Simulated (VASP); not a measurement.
Input of a VASP 6.6.1 run:

INCAR

```
PREC = Accurate
ENCUT = 400
EDIFF = 1E-6
ISMEAR = 0
SIGMA = 0.02
LREAL = F
LASPH = T
NELM = 120
ALGO = Normal
ISIF = 2
LWAVE = F
LCHARG = F
LDIPOL = T
IDIPOL = 3
DIPOL = 0.5 0.5 0.500
GGA = PE
IVDW = 12
NBANDS = 18
GGA_COMPAT = F
NELMDL = -8
```

File KPOINTS:

```
Automatic mesh
0
Gamma
  9 9 1
```

The input POSCAR:

```
PtSe2
1.0
    3.7680000000      0.0000000000      0.0000000000
   -1.8840000000      3.2631837215      0.0000000000
    0.0000000000      0.0000000000     32.0000000000
Pt Se
1 2
Direct
    0.0000000000      0.0000000000      0.5000000000
    0.3333333333      0.6666666667      0.5396093750
    0.6666666667      0.3333333333      0.4603906250
```

Potentials or basis: VASP PAW PBE potentials, release 64 (Pt, Se).

Command:

```sh
$ cat potpaw_PBE.64/Pt/POTCAR potpaw_PBE.64/Se/POTCAR > POTCAR
$ mpirun -np 1 vasp_std > vasp.out
```

**Question.** Estimate the band gap on the k mesh.

**Answer.** 1.38 eV (least direct gap 1.40 eV).

**Question.** Estimate the dispersion energy per atom.

**Answer.** -0.291 eV.

**Question.** What does it give for the largest force?

**Answer.** 0.267 eV/Å.

Forces in eV/Å, atoms in the order of the input:
```
Pt   0.000  0.000  0.000
Se   0.000  0.000  0.267
Se   0.000  0.000 -0.267
```

Caveat: spin-orbit coupling is left out, which moves the levels of the heavy elements.

Time and hardware: the PBE+D3(BJ) single point behind this (3 atoms in its input) took 93 s on one MPI rank of Intel Xeon 8481C. The host was shared, so the time is rough.
